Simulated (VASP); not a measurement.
# Ga15SeN15 (a cell with a defect) in VASP: single point with PBE

Aim: the single point of Ga15SeN15 (a cell with a defect) with PBE.

Program: VASP 6.6.1. These are calculated values, not measurements. Logs are shortened: lines on timing, memory, paths and dates and some standing lists are left out, and cuts for length are marked.

### 1 The cell of the first run

The cell holds a defect, 31 atoms: a = 6.437 Å, b = 6.437 Å, c = 10.487 Å, α = 90.00°, β = 90.00°, γ = 120.00°.

### 2 Single point, PBE

File INCAR:

```
ALGO = Normal
EDIFF = 1E-6
ENCUT = 520
GGA = PE
GGA_COMPAT = False
ISIF = 2
ISMEAR = -1
LASPH = True
LCHARG = True
LELF = True
LREAL = Auto
LVHAR = True
LWAVE = False
NBANDS = 159
NELECT = 278.0
NELM = 120
PREC = Accurate
SIGMA = 0.01
```

File KPOINTS:

```
Automatic mesh
0
Gamma
  2 2 2
  0.5 0.5 0.5
```

File POSCAR:

```
Ga15SeN15
1.0
    6.4372426918      0.0000000000      0.0000000000
   -3.2186213459      5.5748157015      0.0000000000
    0.0000000000      0.0000000000     10.4870679887
Ga Se N
15 1 15
Direct
    0.3417596618      0.1693705814      0.2372350096
    0.1471229827      0.3371894581      0.5004911253
    0.3297078497      0.1633973008      0.7476136415
    0.1609949067      0.3324274258      0.9975660228
    0.3341392326      0.6648070978      0.2513496136
    0.1512875446      0.8224096143      0.4991700977
    0.3302747721      0.6635336224      0.7476146919
    0.1615671539      0.8315138415      0.9975456286
    0.8357428209      0.1650685428      0.2528761482
    0.8223904202      0.1624460941      0.7459306152
    0.6665977119      0.3345943316      0.9911859621
    0.8358272967      0.6640955577      0.2542094831
    0.6713369256      0.8349527477      0.4945205602
    0.8241115040      0.6558630489      0.7456645288
    0.6637514078      0.8324963284      1.0007898247
    0.4517335768      0.2375689143      0.4553182648
    0.1683193298      0.3342986440      0.1841817311
    0.3260465330      0.1643662735      0.9402627168
    0.1575131038      0.3300476757      0.6914856288
    0.3313088715      0.6679476112      0.4382193844
    0.1685867395      0.8310424751      0.1843905755
    0.3313145762      0.6662342794      0.9372853111
    0.1595613160      0.8266415546      0.6923477806
    0.8394295417      0.1572193242      0.4329707036
    0.6779325007      0.3371524647      0.1782138225
    0.8305389021      0.1612621162      0.9381579815
    0.6586539329      0.3270605022      0.7079715170
    0.8363446108      0.6708337245      0.4363400762
    0.6655360676      0.8299591527      0.1871085440
    0.8314128397      0.6708523434      0.9380430878
    0.6617929180      0.8287625805      0.6869281431
```

Potentials or basis: VASP PAW PBE potentials, release 64 (Ga_d, Se, N).

Run with:

```bash
$ cat potpaw_PBE.64/Ga_d/POTCAR potpaw_PBE.64/Se/POTCAR potpaw_PBE.64/N/POTCAR > POTCAR
$ mpirun -np 1 vasp_std > vasp.out
```

OUTCAR:

```text
EDIFF = 1E-6
   ENCUT = 520
   GGA = PE
   ISIF = 2
   ISMEAR = -1
   LASPH = True
   LREAL = Auto
   NELECT = 278.0
   NELM = 120
   PREC = Accurate

 ion  position               nearest neighbor table
   1  0.342  0.169  0.237-  21 1.97  17 1.97  25 1.97  16 2.37
   2  0.147  0.337  0.500-  24 1.86  20 1.96  19 2.01  16 2.40
   3  0.330  0.163  0.748-  27 1.88  23 1.96  19 1.98  18 2.02
   4  0.161  0.332  0.998-  26 1.95  18 1.95  17 1.96  22 1.97
   5  0.334  0.665  0.251-  20 1.96  29 1.97  17 1.97  21 1.98
   6  0.151  0.822  0.499-  28 1.88  20 1.97  23 2.03  16 2.43
   7  0.330  0.664  0.748-  23 1.95  19 1.95  31 1.95  22 1.99
   8  0.162  0.832  0.998-  30 1.94  18 1.95  21 1.96  22 1.97
   9  0.836  0.165  0.253-  24 1.89  17 1.99  29 1.99  25 2.00
  10  0.822  0.162  0.746-  27 1.87  19 1.95  31 1.96  26 2.02
  11  0.667  0.335  0.991-  30 1.96  26 1.96  25 1.96  18 1.97
  12  0.836  0.664  0.254-  28 1.91  25 1.99  21 1.99  29 2.00
  13  0.671  0.835  0.495-  24 1.91  28 1.93  20 1.99  31 2.02
  14  0.824  0.656  0.746-  27 1.88  23 1.95  31 1.97  30 2.02
  15  0.664  0.832  0.001-  26 1.95  30 1.95  29 1.95  22 1.97
  16  0.452  0.238  0.455-   1 2.37   2 2.40   6 2.43
  17  0.168  0.334  0.184-   4 1.96   1 1.97   5 1.97   9 1.99
  18  0.326  0.164  0.940-   8 1.95   4 1.95  11 1.97   3 2.02
  19  0.158  0.330  0.691-   7 1.95  10 1.95   3 1.98   2 2.01
  20  0.331  0.668  0.438-   2 1.96   5 1.96   6 1.97  13 1.99
  21  0.169  0.831  0.184-   8 1.96   1 1.97   5 1.98  12 1.99
  22  0.331  0.666  0.937-   4 1.97  15 1.97   8 1.97   7 1.99
  23  0.160  0.827  0.692-   7 1.95  14 1.95   3 1.96   6 2.03
  24  0.839  0.157  0.433-   2 1.86   9 1.89  13 1.91
  25  0.678  0.337  0.178-  11 1.96   1 1.97  12 1.99   9 2.00
  26  0.831  0.161  0.938-   4 1.95  15 1.95  11 1.96  10 2.02
  27  0.659  0.327  0.708-  10 1.87  14 1.88   3 1.88
  28  0.836  0.671  0.436-   6 1.88  12 1.91  13 1.93
  29  0.666  0.830  0.187-  15 1.95   5 1.97   9 1.99  12 2.00
  30  0.831  0.671  0.938-   8 1.94  15 1.95  11 1.96  14 2.02
  31  0.662  0.829  0.687-   7 1.95  10 1.96  14 1.97  13 2.02

  LATTYP: Found a hexagonal cell.
 ALAT       =     6.4372426918
 C/A-ratio  =     1.6291242215

  Lattice vectors:

 A1 = (   6.4372426918,   0.0000000000,   0.0000000000)
 A2 = (  -3.2186213459,   5.5748157015,   0.0000000000)
 A3 = (   0.0000000000,   0.0000000000,  10.4870679887)

Analysis of symmetry for initial positions (statically):
=====================================================================
 Subroutine PRICEL returns:
 Original cell was already a primitive cell.

 Routine SETGRP: Setting up the symmetry group for a
 hexagonal supercell.

 Subroutine GETGRP returns: Found  1 space group operations
 (whereof  1 operations were pure point group operations)
 out of a pool of 24 trial point group operations.

The static configuration has the point symmetry C_1 .

Analysis of symmetry for dynamics (positions and initial velocities):
=====================================================================
 Subroutine PRICEL returns:
 Original cell was already a primitive cell.

 Routine SETGRP: Setting up the symmetry group for a
 hexagonal supercell.

 Subroutine GETGRP returns: Found  1 space group operations
 (whereof  1 operations were pure point group operations)
 out of a pool of 24 trial point group operations.

The dynamic configuration has the point symmetry C_1 .

 Subroutine INISYM returns: Found  1 space group operations
 (whereof  1 operations are pure point group operations),
 and found     1 'primitive' translations

----------------------------------------------------------------------------------------

                                     Primitive cell

  volume of cell :     376.3436

  direct lattice vectors                    reciprocal lattice vectors
     6.437242692  0.000000000  0.000000000     0.155346015  0.089689064  0.000000000
    -3.218621346  5.574815702  0.000000000     0.000000000  0.179378127  0.000000000
     0.000000000  0.000000000 10.487067989     0.000000000  0.000000000  0.095355537

  length of vectors
     6.437242692  6.437242692 10.487067989     0.179378127  0.179378127  0.095355537

  position of ions in fractional coordinates (direct lattice)
     0.341759662  0.169370581  0.237235010
     0.147122983  0.337189458  0.500491125
     0.329707850  0.163397301  0.747613642
     0.160994907  0.332427426  0.997566023
     0.334139233  0.664807098  0.251349614
     0.151287545  0.822409614  0.499170098
[... 23 lines left out ...]
     0.831412840  0.670852343  0.938043088
     0.661792918  0.828762580  0.686928143

  ion indices of the primitive-cell ions
   primitive index   ion index
                 1           1
                 2           2
                 3           3
                 4           4
                 5           5
                 6           6
[... 23 lines left out ...]
                30          30
                31          31

----------------------------------------------------------------------------------------

 KPOINTS: Automatic mesh

Automatic generation of k-mesh.
 Grid dimensions read from file:
 generate k-points for:    2    2    2

 Generating k-lattice:

  Cartesian coordinates                     Fractional coordinates (reciprocal lattice)
     0.077673008  0.044844532  0.000000000     0.500000000 -0.000000000  0.000000000
     0.000000000  0.089689064  0.000000000     0.000000000  0.500000000  0.000000000
     0.000000000  0.000000000  0.047677769     0.000000000  0.000000000  0.500000000

  Length of vectors
     0.089689064  0.089689064  0.047677769

  Shift w.r.t. Gamma in fractional coordinates (k-lattice)
     0.500000000  0.500000000  0.500000000

 Subroutine IBZKPT returns following result:
 ===========================================

 Found     12 irreducible k-points:

 Following reciprocal coordinates:
            Coordinates               Weight
  0.250000  0.250000  0.250000      2.000000
 -0.250000  0.500000  0.250000      2.000000
  0.500000  0.250000  0.250000      2.000000
 -0.250000 -0.250000  0.250000      2.000000
  0.250000  0.500000  0.250000      2.000000
  0.500000 -0.250000  0.250000      2.000000
 -0.250000  0.250000  0.250000      2.000000
 -0.250000  0.000000  0.250000      2.000000
  0.000000 -0.250000  0.250000      2.000000
  0.250000 -0.250000  0.250000      2.000000
  0.250000 -0.000000  0.250000      2.000000
  0.000000  0.250000  0.250000      2.000000
   k-points           NKPTS =     12   k-points in BZ     NKDIM =     12   number of bands    NBANDS=    159
   number of dos      NEDOS =    301   number of ions     NIONS =     31
   total plane-waves  NPLWV = 184320
   dimension x,y,z NGX =    48 NGY =   48 NGZ =   80
   dimension x,y,z NGXF=    96 NGYF=   96 NGZF=  160
   ions per type =              15   1  15
   NGX,Y,Z   is equivalent  to a cutoff of  12.40, 12.40, 12.68 a.u.
   NGXF,Y,Z  is equivalent  to a cutoff of  24.79, 24.79, 25.36 a.u.
 SYSTEM =  unknown system
   PREC   = accura    normal or accurate (medium, high low for compatibility)
   ISTART =      0    job   : 0-new  1-cont  2-samecut
   ICHARG =      2    charge: 1-file 2-atom 10-const
   ISPIN  =      1    spin polarized calculation?
   LNONCOLLINEAR =      F non collinear calculations
   LSORBIT =      F    spin-orbit coupling
   LASPH  =      T    aspherical Exc in radial PAW
   ENCUT  =  520.0 eV  38.22 Ry    6.18 a.u.  11.97 11.97 19.50*2*pi/ulx,y,z
   NELM   =    120;   NELMIN=  2; NELMDL= -5     # of ELM steps
   EDIFF  = 0.1E-05   stopping-criterion for ELM
   LREAL  =      T    real-space projection
   EDIFFG = 0.1E-04   stopping-criterion for IOM
   NSW    =      0    number of steps for IOM
   IBRION =     -1    ionic relax: 0-MD 1-quasi-New 2-CG
   NFREE  =      0    steps in history (QN), initial steepest desc. (CG)
   ISIF   =      2    stress and relaxation
   ISYM   =      2    0-nonsym 1-usesym 2-fastsym
   POTIM  = 0.5000    time-step for ionic-motion
   TEBEG  =    0.0;   TEEND  =   0.0 temperature during run
   PSTRESS=    0.0 pullay stress
   NELECT =     278.0000    total number of electrons
   NUPDOWN=      -1.0000    fix difference up-down
   EMIN   =  10.00;   EMAX   =-10.00  energy-range for DOS
   EFERMI =   0.00;   METHOD = LEGACY
   ISMEAR =    -1;   SIGMA  =   0.01  broadening in eV -4-tet -1-fermi 0-gaus
   EFERMI_NEDOS =   21; number of points for ismear=-14 and -15
   IALGO  =     38    algorithm
   IMIX   =      4    mixing-type and parameters
     AMIX     =   0.40;   BMIX     =  1.00
     AMIX_MAG =   1.60;   BMIX_MAG =  1.00
  volume/ion in A,a.u.               =      12.14        81.93
  Fermi-wavevector in a.u.,A,eV,Ry     =   1.479886  2.796579 29.797611  2.190063
  Thomas-Fermi vector in A             =   2.593988
   LORBIT       =      0    0 simple, 1 ext, 2 COOP (PROOUT), +10 PAW based schemes
   GGA     = PE    functional components
   LHFCALC =     F    Hartree Fock is set to
   AEXX    =    0.0000 exact exchange contribution
   IVDW    =     0    specifies the selected vdW correction
   LEPSILON=     F    determine dielectric tensor
   LRPA    =     F    only Hartree local field effects (RPA)
 non-spin polarized calculation
  energy-cutoff  :      520.00
  volume of cell :      376.34
 maximum number of plane-waves:     10144
   NGX = 23   NGY = 23   NGZ = 39

 number of electron     278.0000016 magnetization

 Free energy of the ion-electron system (eV)
  ---------------------------------------------------
  ext. energy  EPLUGINS =         0.00000000
  ---------------------------------------------------
  free energy    TOTEN  =      -170.20912690 eV

  energy without entropy =     -170.20912690  energy(sigma->0) =     -170.20912690

 E-fermi :   6.6160     XC(G=0): -11.4768

 val. band max:        6.3494483098   @ k =   0.2500  -0.2500   0.2500
 cond. band min:       8.0207438323   @ k =  -0.2500   0.0000   0.2500
 fundamental gap:      1.6712955225
 Fermi energy:         6.6159616433

 k-point     1 :       0.2500    0.2500    0.2500
  band No.  band energies     occupation
      1     -10.6550      2.00000
      2     -10.4190      2.00000
      3     -10.3800      2.00000
      4     -10.3586      2.00000
      5     -10.2551      2.00000
      6     -10.2244      2.00000
[... 143 lines left out ...]
    150      10.8139      0.00000
    151      11.0801      0.00000

 k-point     2 :      -0.2500    0.5000    0.2500
  band No.  band energies     occupation
      1     -10.6538      2.00000
      2     -10.4312      2.00000
      3     -10.3698      2.00000
      4     -10.3574      2.00000
      5     -10.2712      2.00000
      6     -10.2244      2.00000
[... 1683 lines left out ...]
    150      10.1492      0.00000
    151      10.3325      0.00000
 [bands above 151 left out]

------------------------ aborting loop because EDIFF is reached ----------------------------------------

  FORCE on cell =-STRESS in cart. coord.  units (eV):
  Direction    XX          YY          ZZ          XY          YZ          ZX
  --------------------------------------------------------------------------------------
  -------------------------------------------------------------------------------------
  Total       27.2638509     28.7566397     30.1878490     -1.3126754     -1.1458601     -2.2355317
  in kB      116.0682134    122.4233437    128.5163169     -5.5883481     -4.8781785     -9.5171505
  external PRESSURE =     122.3359580 kB  Pullay stress =       0.0000000 kB

 VOLUME and BASIS-vectors are now :
 -----------------------------------------------------------------------------
  energy-cutoff  :      520.00
  volume of cell :      376.34
      direct lattice vectors                 reciprocal lattice vectors
     6.437242692  0.000000000  0.000000000     0.155346015  0.089689064  0.000000000
    -3.218621346  5.574815702  0.000000000     0.000000000  0.179378127  0.000000000
     0.000000000  0.000000000 10.487067989     0.000000000  0.000000000  0.095355537

 POSITION                                       TOTAL-FORCE (eV/Angst)
 -----------------------------------------------------------------------------------
      1.65485      0.94421      2.48790        -0.028286      0.029126     -0.047776
     -0.13822      1.87977      5.24868        -0.079920      0.011334      0.066000
      1.59650      0.91091      7.84028        -0.006199      0.084325      0.044219
     -0.03359      1.85322     10.46154         0.054527     -0.051163      0.069356
      0.01117      3.70618      2.63592        -0.037584      0.041262      0.017725
     -1.67315      4.58478      5.23483         0.161164     -0.022876      0.117431
[... 23 lines left out ...]
      3.19279      3.73988      9.83732        -0.000187      0.013774     -0.091378
      1.59265      4.62020      7.20386         0.002799     -0.021982     -0.074301
 -----------------------------------------------------------------------------------
    total drift:                               -0.001741      0.009768     -0.007107

  FREE ENERGIE OF THE ION-ELECTRON SYSTEM (eV)
  ---------------------------------------------------
  free  energy   TOTEN  =      -170.2091268975 eV

  energy  without entropy=     -170.2091268975  energy(sigma->0) =     -170.20912690
```

Run time: 55 min. Hardware: 1 thread of Intel Xeon 8259CL, shared host; peak memory 0.74 GiB.

Results:

| Item | Value |
| --- | --- |
| Free energy | -170.2091 eV |
| Largest force | 0.806 eV/Å |

Forces in eV/Å, atoms in the order of the input:
```
Ga  -0.028  0.029 -0.048
Ga  -0.080  0.011  0.066
Ga  -0.006  0.084  0.044
Ga   0.055 -0.051  0.069
Ga  -0.038  0.041  0.018
Ga   0.161 -0.023  0.117
Ga  -0.023  0.024  0.060
Ga   0.038 -0.011  0.059
Ga  -0.058  0.022  0.085
Ga  -0.055  0.046  0.089
Ga   0.071 -0.033  0.039
Ga  -0.063  0.054  0.151
Ga   0.135 -0.018  0.019
Ga  -0.080 -0.025  0.045
Ga   0.080 -0.015  0.061
Se  -0.138 -0.760  0.228
N    0.010  0.047 -0.068
N   -0.010 -0.029 -0.088
N    0.006 -0.004 -0.048
N   -0.208  0.067 -0.031
N    0.033  0.019  0.013
N   -0.042 -0.002 -0.100
N   -0.044 -0.001 -0.251
N    0.272 -0.067 -0.089
N   -0.019 -0.061 -0.083
N    0.034 -0.009 -0.066
N   -0.042  0.048  0.205
N    0.079  0.659 -0.282
N   -0.042 -0.031 -0.048
N    0.000  0.014 -0.091
N    0.003 -0.022 -0.074
```

Levels at points of the mesh, in eV from the Fermi level:
```tsv
k point	band 136	band 137	band 138	band 139	band 140	band 141	band 142	band 143
(0.25, 0.25, 0.25)	-2.19	-1.81	-1.24	-0.83	2.36	2.93	3.09	3.19
```

Caveat: the k points lie up to 0.56 Å⁻¹ apart; the cell carries a net charge on a neutralising background, which shifts energy and pressure; the cell is charged against a uniform background, so pressure and absolute levels hang on convention.
